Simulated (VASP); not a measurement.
# C (R-3m) in VASP: further runs

The runs below take C through electric field gradients, with PBE.

Everything below comes from runs of VASP 6.6.1. Logs are shortened: lines on timing, memory, paths and dates and some standing lists are left out, and cuts for length are marked.

## (1) The cell of the first run

The structure is trigonal, space group R-3m (No. 166). The conventional cell has a = 2.560 Å, b = 2.560 Å, c = 5.993 Å, α = 90.00°, β = 90.00°, γ = 120.00°. C (site symmetry 3m) has 4 C at 1.50 to 1.56 Å within 2.0 Å.

## (2) Electric field gradients, PBE (equal xy, yz and zx shear strains of -3 %)

The input, INCAR:

```
SYSTEM = C
PREC = Accurate
ENCUT = 520
EDIFF = 1E-8
ISMEAR = -1
SIGMA = 0.08
LREAL = .False.
LASPH = .True.
NELM = 100
ALGO = Normal
ISIF = 2
LWAVE = .False.
LCHARG = .False.
GGA = PE
LEFG = .True.
NBANDS = 11
```

The input, KPOINTS:

```
Automatic mesh
0
Gamma
  20 20 20
  0 0 0
```

The input, POSCAR:

```
C
1.0
   -0.0535020000      1.7566490000      1.7566490000
    1.7566490000     -0.0535020000      1.7566490000
    1.7566490000      1.7566490000     -0.0535020000
C
2
Direct
    0.5000000000      0.5000000000      0.5000000000
    0.7500000000      0.7500000000      0.7500000000
```

Potentials or basis: VASP PAW PBE potentials, release 64 (C).

On the command line:

```sh
$ cat potpaw_PBE.64/C/POTCAR > POTCAR
$ mpirun -np 1 vasp_std > vasp.out
```

OUTCAR:

```text
SYSTEM = C
   PREC = Accurate
   ENCUT = 520
   EDIFF = 1E-8
   ISMEAR = -1
   LREAL = .False.
   LASPH = .True.
   NELM = 100
   ISIF = 2
   GGA = PE

 ion  position               nearest neighbor table
   1  0.500  0.500  0.500-   2 1.50   2 1.56   2 1.56   2 1.56
   2  0.750  0.750  0.750-   1 1.50   1 1.56   1 1.56   1 1.56

  LATTYP: Found a trigonal (rhomboedric) cell.
 ALAT       =     2.4848528895
 COS(alpha) =     0.4693254694

  Lattice vectors:

 A1 = (  -0.0535020000,   1.7566490000,   1.7566490000)
 A2 = (   1.7566490000,  -0.0535020000,   1.7566490000)
 A3 = (   1.7566490000,   1.7566490000,  -0.0535020000)

Analysis of symmetry for initial positions (statically):
=====================================================================
 Subroutine PRICEL returns:
 Original cell was already a primitive cell.

 Routine SETGRP: Setting up the symmetry group for a
 trigonal (rhombohedral) supercell.

 Subroutine GETGRP returns: Found 12 space group operations
 (whereof  6 operations were pure point group operations)
 out of a pool of 12 trial point group operations.

The static configuration has the point symmetry C_3v.
 The point group associated with its full space group is D_3d.

Analysis of symmetry for dynamics (positions and initial velocities):
=====================================================================
 Subroutine PRICEL returns:
 Original cell was already a primitive cell.

 Routine SETGRP: Setting up the symmetry group for a
 trigonal (rhombohedral) supercell.

 Subroutine GETGRP returns: Found 12 space group operations
 (whereof  6 operations were pure point group operations)
 out of a pool of 12 trial point group operations.

The dynamic configuration has the point symmetry C_3v.
 The point group associated with its full space group is D_3d.

 Subroutine INISYM returns: Found 12 space group operations
 (whereof  6 operations are pure point group operations),
 and found     1 'primitive' translations

----------------------------------------------------------------------------------------

                                     Primitive cell

  volume of cell :      11.3365

[... 134 lines left out ...]

 E-fermi :  11.1904     XC(G=0): -13.2535

 val. band max:        9.7529456206   @ k =   0.0000   0.0000   0.0000
 cond. band min:      13.7745364120   @ k =   0.4000   0.4000   0.0000
 fundamental gap:      4.0215907913
 Fermi energy:        11.1904396470

 k-point     1 :       0.0000    0.0000    0.0000
  band No.  band energies     occupation
      1     -11.7559      2.00000
      2       9.6877      2.00000
      3       9.7529      2.00000
      4       9.7529      2.00000
      5      14.8730      0.00000
      6      14.8730      0.00000
      7      16.0906      0.00000
      8      23.3087      0.00000
      9      29.0843      0.00000
     10      36.3223      0.00000
     11      36.3223      0.00000
[... 309 lines left out ...]
 k-point    24 :      -0.3500    0.0500   -0.0000
  band No.  band energies     occupation
      1      -8.1767      2.00000
      2      -0.7228      2.00000
      3       6.8366      2.00000
      4       7.4830      2.00000
      5      17.8129      0.00000
      6      18.2753      0.00000
      7      19.4095      0.00000
      8      25.1530      0.00000
      9      30.6145      0.00000
     10      32.9950      0.00000
     11      34.1961      0.00000

 [... further k-points ...]

------------------------ aborting loop because EDIFF is reached ----------------------------------------

  FORCE on cell =-STRESS in cart. coord.  units (eV):
  Direction    XX          YY          ZZ          XY          YZ          ZX
  --------------------------------------------------------------------------------------
  -------------------------------------------------------------------------------------
  Total        0.2784636      0.2784636      0.2784636      1.2575913      1.2575913      1.2575913
  in kB       39.3549106     39.3549106     39.3549106    177.7337895    177.7337895    177.7337895
  external PRESSURE =      39.3549106 kB  Pullay stress =       0.0000000 kB

 VOLUME and BASIS-vectors are now :
 -----------------------------------------------------------------------------
  energy-cutoff  :      520.00
  volume of cell :       11.34
      direct lattice vectors                 reciprocal lattice vectors
    -0.053502000  1.756649000  1.756649000    -0.271948606  0.280491494  0.280491494
     1.756649000 -0.053502000  1.756649000     0.280491494 -0.271948606  0.280491494
     1.756649000  1.756649000 -0.053502000     0.280491494  0.280491494 -0.271948606

 POSITION                                       TOTAL-FORCE (eV/Angst)
 -----------------------------------------------------------------------------------
      1.72990      1.72990      1.72990        -0.171327     -0.171327     -0.171327
      2.59485      2.59485      2.59485         0.171327      0.171327      0.171327
 -----------------------------------------------------------------------------------
    total drift:                                0.000000     -0.000000      0.000000

  FREE ENERGIE OF THE ION-ELECTRON SYSTEM (eV)
  ---------------------------------------------------
  free  energy   TOTEN  =       -18.1286917364 eV

  energy  without entropy=      -18.1286917364  energy(sigma->0) =      -18.12869174

 Electric field gradients (V/A^2)
---------------------------------------------------------------------
 ion       V_xx      V_yy      V_zz      V_xy      V_xz      V_yz
---------------------------------------------------------------------
   1      -0.000    -0.000     0.000    -3.399    -3.399    -3.399
   2      -0.000    -0.000     0.000    -3.399    -3.399    -3.399
---------------------------------------------------------------------

 Electric field gradients after diagonalization (V/A^2)
 (convention: |V_zz| > |V_xx| > |V_yy|)
----------------------------------------------------------------------
 ion       V_xx      V_yy      V_zz     asymmetry (V_yy - V_xx)/ V_zz
----------------------------------------------------------------------
   1       3.399     3.399    -6.798       0.000
   2       3.399     3.399    -6.798       0.000
----------------------------------------------------------------------

           NMR quadrupolar parameters

 Cq : quadrupolar parameter    Cq=e*Q*V_zz/h
 eta: asymmetry parameters     (V_yy - V_xx)/ V_zz
 Q  : nuclear electric quadrupole moment in mb (millibarn)
----------------------------------------------------------------------
 ion       Cq(MHz)       eta       Q (mb)
----------------------------------------------------------------------
   1      -0.016       0.000       1.000
   2      -0.016       0.000       1.000
----------------------------------------------------------------------
```

stdout:

```text
POSCAR found type information on POSCAR C
 POSCAR found :  1 types and       2 ions
 scaLAPACK will be used
 LDA part: xc-table for (Slater+PW92), standard interpolation
 POSCAR, INCAR and KPOINTS ok, starting setup
 FFT: planning ... GRIDC
 FFT: planning ... GRID_SOFT
 FFT: planning ... GRID
 WAVECAR not read
 entering main loop
ion   1

ion   2
```

Run time: 57 s. Hardware: 1 thread of Intel Xeon Platinum 8488C (Sapphire Rapids), shared host; peak memory 0.18 GiB.

Results:

| Quantity | Value |
| --- | --- |
| Free energy | -18.1287 eV |
| Pressure | 3.9 GPa |
| Largest force | 0.297 eV/Å |
| Band gap on the k mesh | 4.02 eV (least direct gap 5.12 eV) |
| Largest electric field gradient by atom | C -6.8 V/Å² |

Forces in eV/Å, atoms in the order of the input:
```
C   -0.171 -0.171 -0.171
C    0.171  0.171  0.171
```

Stress tensor (GPa, compression positive):
```
 3.94 17.77 17.77
17.77  3.94 17.77
17.77 17.77  3.94
```

Levels at points of the mesh, in eV from the valence-band top:
| k point | band 1 | band 2 | band 3 | band 4 | band 5 | band 6 | band 7 | band 8 |
| --- | --- | --- | --- | --- | --- | --- | --- | --- |
| (0.00, 0.00, 0.00) | -21.51 | -0.07 | 0.00 | 0.00 | 5.12 | 5.12 | 6.34 | 13.56 |
| (0.50, 0.00, 0.00) | -15.94 | -13.38 | -2.76 | -2.59 | 8.04 | 8.47 | 9.78 | 15.72 |
| (0.50, 0.50, 0.00) | -12.98 | -12.61 | -6.62 | -5.98 | 4.16 | 5.36 | 16.61 | 16.80 |
| (0.50, 0.50, 0.50) | -15.06 | -13.45 | -3.22 | -3.22 | 7.82 | 8.18 | 8.18 | 15.53 |

Electric field gradients, principal values (V/Å²):
```csv
atom,least,middle,greatest (by size)
1 C,3.399,3.399,-6.798
2 C,3.399,3.399,-6.798
```

Caveat: the cell differs from its parent crystal (equal xy, yz and zx shear strains of -3 %); the cell stands under pressure; without QUAD_EFG the Cq values of the log hold for a quadrupole moment of 1 mb, not for the nuclei.

## (3) Electric field gradients, PBE (equal xy, yz and zx shear strains of -1 %)

The input, INCAR:

```
SYSTEM = C
PREC = Accurate
ENCUT = 520
EDIFF = 1E-8
ISMEAR = -1
SIGMA = 0.08
LREAL = .FALSE.
LASPH = .TRUE.
NELM = 100
ALGO = Normal
ISIF = 2
LWAVE = .FALSE.
LCHARG = .FALSE.
GGA = PE
LEFG = .TRUE.
NBANDS = 11
```

The input, KPOINTS:

```
regular mesh
0
G
  20 20 20
  0 0 0
```

The input, POSCAR:

```
C
1.0
   -0.0178340000      1.7744830000      1.7744830000
    1.7744830000     -0.0178340000      1.7744830000
    1.7744830000      1.7744830000     -0.0178340000
C
2
Direct
    0.5000000000      0.5000000000      0.5000000000
    0.7500000000      0.7500000000      0.7500000000
```

Potentials or basis: VASP PAW PBE potentials, release 64 (C).

On the command line:

```sh
$ cat potpaw_PBE.64/C/POTCAR > POTCAR
$ mpirun -np 1 vasp_std > vasp.out
```

OUTCAR:

```text
SYSTEM = C
   PREC = Accurate
   ENCUT = 520
   EDIFF = 1E-8
   ISMEAR = -1
   LREAL = .FALSE.
   LASPH = .TRUE.
   NELM = 100
   ISIF = 2
   GGA = PE

 ion  position               nearest neighbor table
   1  0.500  0.500  0.500-   2 1.53   2 1.55   2 1.55   2 1.55
   2  0.750  0.750  0.750-   1 1.53   1 1.55   1 1.55   1 1.55

  LATTYP: Found a trigonal (rhomboedric) cell.
 ALAT       =     2.5095612936
 COS(alpha) =     0.4899250057

  Lattice vectors:

 A1 = (  -0.0178340000,   1.7744830000,   1.7744830000)
 A2 = (   1.7744830000,  -0.0178340000,   1.7744830000)
 A3 = (   1.7744830000,   1.7744830000,  -0.0178340000)

Analysis of symmetry for initial positions (statically):
=====================================================================
 Subroutine PRICEL returns:
 Original cell was already a primitive cell.

 Routine SETGRP: Setting up the symmetry group for a
 trigonal (rhombohedral) supercell.

 Subroutine GETGRP returns: Found 12 space group operations
 (whereof  6 operations were pure point group operations)
 out of a pool of 12 trial point group operations.

The static configuration has the point symmetry C_3v.
 The point group associated with its full space group is D_3d.

Analysis of symmetry for dynamics (positions and initial velocities):
=====================================================================
 Subroutine PRICEL returns:
 Original cell was already a primitive cell.

 Routine SETGRP: Setting up the symmetry group for a
 trigonal (rhombohedral) supercell.

 Subroutine GETGRP returns: Found 12 space group operations
 (whereof  6 operations were pure point group operations)
 out of a pool of 12 trial point group operations.

The dynamic configuration has the point symmetry C_3v.
 The point group associated with its full space group is D_3d.

 Subroutine INISYM returns: Found 12 space group operations
 (whereof  6 operations are pure point group operations),
 and found     1 'primitive' translations

----------------------------------------------------------------------------------------

                                     Primitive cell

  volume of cell :      11.3434

  direct lattice vectors                    reciprocal lattice vectors
    -0.017834000  1.774483000  1.774483000    -0.277559577  0.280377440  0.280377440
     1.774483000 -0.017834000  1.774483000     0.280377440 -0.277559577  0.280377440
     1.774483000  1.774483000 -0.017834000     0.280377440  0.280377440 -0.277559577

  length of vectors
     2.509561294  2.509561294  2.509561294     0.484006546  0.484006546  0.484006546

  position of ions in fractional coordinates (direct lattice)
     0.500000000  0.500000000  0.500000000
     0.750000000  0.750000000  0.750000000

  ion indices of the primitive-cell ions
   primitive index   ion index
                 1           1
                 2           2

----------------------------------------------------------------------------------------

 KPOINTS: regular mesh
[... 84 lines left out ...]
   EFERMI_NEDOS =   21; number of points for ismear=-14 and -15
   IALGO  =     38    algorithm
   IMIX   =      4    mixing-type and parameters
     AMIX     =   0.40;   BMIX     =  1.00
     AMIX_MAG =   1.60;   BMIX_MAG =  1.00
  volume/ion in A,a.u.               =       5.67        38.27
  Fermi-wavevector in a.u.,A,eV,Ry     =   1.457215  2.753737 28.891638  2.123475
  Thomas-Fermi vector in A             =   2.574042
   LORBIT       =      0    0 simple, 1 ext, 2 COOP (PROOUT), +10 PAW based schemes
   GGA     = PE    functional components
   LHFCALC =     F    Hartree Fock is set to
   AEXX    =    0.0000 exact exchange contribution
   IVDW    =     0    specifies the selected vdW correction
   LEPSILON=     F    determine dielectric tensor
   LRPA    =     F    only Hartree local field effects (RPA)
 non-spin polarized calculation
  energy-cutoff  :      520.00
  volume of cell :       11.34
 maximum number of plane-waves:       325
   NGX =  9   NGY =  9   NGZ =  9

 number of electron       7.9999999 magnetization

 Free energy of the ion-electron system (eV)
  ---------------------------------------------------
  ext. energy  EPLUGINS =         0.00000000
  ---------------------------------------------------
  free energy    TOTEN  =       -18.17913261 eV

  energy without entropy =      -18.17913261  energy(sigma->0) =      -18.17913261

 E-fermi :  11.1230     XC(G=0): -13.2510

 val. band max:        9.7309269605   @ k =   0.0000   0.0000   0.0000
 cond. band min:      13.8556825209   @ k =   0.3500   0.3500   0.0000
 fundamental gap:      4.1247555604
 Fermi energy:        11.1230339689

 k-point     1 :       0.0000    0.0000    0.0000
  band No.  band energies     occupation
      1     -11.7483      2.00000
      2       9.7264      2.00000
      3       9.7309      2.00000
      4       9.7309      2.00000
      5      15.1683      0.00000
      6      15.1683      0.00000
      7      15.6090      0.00000
      8      23.0857      0.00000
      9      29.0297      0.00000
     10      36.2696      0.00000
     11      36.2696      0.00000
[... 309 lines left out ...]
 k-point    24 :      -0.3500    0.0500    0.0000
  band No.  band energies     occupation
      1      -8.1006      2.00000
      2      -0.6683      2.00000
      3       6.7567      2.00000
      4       7.4104      2.00000
      5      18.0125      0.00000
      6      18.3388      0.00000
      7      18.7659      0.00000
      8      25.0611      0.00000
      9      30.7819      0.00000
     10      32.7722      0.00000
     11      34.0402      0.00000

 [... further k-points ...]

------------------------ aborting loop because EDIFF is reached ----------------------------------------

  FORCE on cell =-STRESS in cart. coord.  units (eV):
  Direction    XX          YY          ZZ          XY          YZ          ZX
  --------------------------------------------------------------------------------------
  -------------------------------------------------------------------------------------
  Total        0.1839814      0.1839814      0.1839814      0.4084380      0.4084380      0.4084380
  in kB       25.9860837     25.9860837     25.9860837     57.6890213     57.6890213     57.6890213
  external PRESSURE =      25.9860837 kB  Pullay stress =       0.0000000 kB

 VOLUME and BASIS-vectors are now :
 -----------------------------------------------------------------------------
  energy-cutoff  :      520.00
  volume of cell :       11.34
      direct lattice vectors                 reciprocal lattice vectors
    -0.017834000  1.774483000  1.774483000    -0.277559577  0.280377440  0.280377440
     1.774483000 -0.017834000  1.774483000     0.280377440 -0.277559577  0.280377440
     1.774483000  1.774483000 -0.017834000     0.280377440  0.280377440 -0.277559577

 POSITION                                       TOTAL-FORCE (eV/Angst)
 -----------------------------------------------------------------------------------
      1.76557      1.76557      1.76557        -0.039994     -0.039994     -0.039994
      2.64835      2.64835      2.64835         0.039994      0.039994      0.039994
 -----------------------------------------------------------------------------------
    total drift:                                0.000000     -0.000000      0.000000

  FREE ENERGIE OF THE ION-ELECTRON SYSTEM (eV)
  ---------------------------------------------------
  free  energy   TOTEN  =       -18.1791326099 eV

  energy  without entropy=      -18.1791326098  energy(sigma->0) =      -18.17913261

 Electric field gradients (V/A^2)
---------------------------------------------------------------------
 ion       V_xx      V_yy      V_zz      V_xy      V_xz      V_yz
---------------------------------------------------------------------
   1       0.000    -0.000     0.000    -1.120    -1.120    -1.120
   2      -0.000    -0.000     0.000    -1.120    -1.120    -1.120
---------------------------------------------------------------------

 Electric field gradients after diagonalization (V/A^2)
 (convention: |V_zz| > |V_xx| > |V_yy|)
----------------------------------------------------------------------
 ion       V_xx      V_yy      V_zz     asymmetry (V_yy - V_xx)/ V_zz
----------------------------------------------------------------------
   1       1.120     1.120    -2.239       0.000
   2       1.120     1.120    -2.239       0.000
----------------------------------------------------------------------

           NMR quadrupolar parameters

 Cq : quadrupolar parameter    Cq=e*Q*V_zz/h
 eta: asymmetry parameters     (V_yy - V_xx)/ V_zz
 Q  : nuclear electric quadrupole moment in mb (millibarn)
----------------------------------------------------------------------
 ion       Cq(MHz)       eta       Q (mb)
----------------------------------------------------------------------
   1      -0.005       0.000       1.000
   2      -0.005       0.000       1.000
----------------------------------------------------------------------
```

stdout:

```text
POSCAR found type information on POSCAR C
 POSCAR found :  1 types and       2 ions
 scaLAPACK will be used
 LDA part: xc-table for (Slater+PW92), standard interpolation
 POSCAR, INCAR and KPOINTS ok, starting setup
 FFT: planning ... GRIDC
 FFT: planning ... GRID_SOFT
 FFT: planning ... GRID
 WAVECAR not read
 entering main loop
ion   1

ion   2
```

Run time: 70 s. Hardware: 1 thread of Intel Xeon Platinum 8488C (Sapphire Rapids), shared host; peak memory 0.18 GiB.

Results:

```
Free energy                             : -18.1791 eV
Pressure                                : 2.6 GPa
Largest force                           : 0.069 eV/Å
Band gap on the k mesh                  : 4.12 eV (least direct gap 5.44 eV)
Largest electric field gradient by atom : C -2.2 V/Å²
```

Forces on the atoms (eV/Å):
```
C   -0.040 -0.040 -0.040
C    0.040  0.040  0.040
```

Levels at points of the mesh, in eV from the valence-band top:
| k point | band 2 | band 3 | band 4 | band 5 | band 6 | band 7 |
| --- | --- | --- | --- | --- | --- | --- |
| (0.00, 0.00, 0.00) | 0.00 | 0.00 | 0.00 | 5.44 | 5.44 | 5.88 |
| (0.50, 0.00, 0.00) | -13.37 | -2.78 | -2.73 | 8.33 | 8.54 | 9.07 |
| (0.50, 0.50, 0.00) | -12.71 | -6.40 | -6.19 | 4.56 | 4.96 | 16.78 |
| (0.50, 0.50, 0.50) | -13.39 | -2.94 | -2.94 | 8.37 | 8.37 | 8.51 |

Electric field gradients, principal values (V/Å²):
| atom | least | middle | greatest (by size) |
| --- | --- | --- | --- |
| 1 C | 1.120 | 1.120 | -2.239 |
| 2 C | 1.120 | 1.120 | -2.239 |

Caveat: the cell differs from its parent crystal (equal xy, yz and zx shear strains of -1 %); without QUAD_EFG the Cq values of the log hold for a quadrupole moment of 1 mb, not for the nuclei. A k mesh can miss the band edges.

(Continued in part 2 of 2.)
